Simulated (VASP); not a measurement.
**TiAl3: single point with r2SCAN**

Crystal: TiAl3.

```
Ti Al
1.0
     2.83968    0.00000    0.00000
     0.00000    4.68126    0.00000
     0.00000    0.00000    4.90074
Ti Al
1 3
Direct
  0.00000 0.50000 0.16592
  0.50000 0.50000 0.66727
  0.50000 0.00000 0.33091
  0.00000 0.00000 0.83590
```

```json
{"Program": "VASP 6.6.1", "Task": "single point", "Functional": "r2SCAN", "Potentials or basis": "VASP PAW PBE potentials, release 64 (Ti_sv, Al)", "Cutoff": "520 eV", "k mesh": "14 × 10 × 10", "Occupations": "gaussian, width 0.05 eV", "Spin": "no spin polarisation"}
```

The pressure is -2.3 GPa and the largest force is 0.046 eV/Å. The band gap on the k mesh is zero (an odd number of electrons rules out a gap without spin polarisation).

Forces in eV/Å, atoms in the order of the input:
```
Ti   0.000  0.000 -0.016
Al   0.000  0.000 -0.021
Al   0.000  0.000  0.046
Al   0.000  0.000 -0.009
```

Stress tensor (GPa, compression positive):
```
-3.88  0.00  0.00
 0.00 -1.62  0.00
 0.00  0.00 -1.31
```

Levels at points of the mesh, in eV from the Fermi level:
```tsv
k point	band 8	band 9	band 10	band 11	band 12	band 13	band 14	band 15
(0.00, 0.00, 0.00)	-3.84	-2.78	-0.81	-0.41	2.58	2.63	2.85	2.88
(0.50, 0.00, 0.00)	-2.10	-1.84	0.42	0.65	0.71	1.37	1.63	2.50
(0.00, 0.50, 0.00)	-3.27	-2.20	-1.66	-0.14	2.47	2.59	2.89	3.30
(0.50, 0.50, 0.00)	-3.52	-1.74	-0.50	-0.27	0.87	1.16	1.39	3.48
(0.00, 0.00, 0.50)	-2.34	-2.18	-1.27	-0.31	2.44	2.46	2.65	3.40
(0.50, 0.00, 0.50)	-3.71	-1.36	-0.20	-0.06	0.63	1.21	2.13	3.43
(0.00, 0.50, 0.50)	-5.16	-0.19	0.00	0.86	2.50	2.50	3.91	5.35
(0.50, 0.50, 0.50)	-3.48	-3.06	-2.92	-1.00	-0.21	1.13	2.26	2.60
```

Run time: 9.4 min on 1 thread of Intel(R) Xeon(R) 6975P-C (Granite Rapids), with other jobs on the host, peak memory 0.42 GiB.

Caveat: the PAW data sets were made with another functional, which shifts forces and pressure a little.
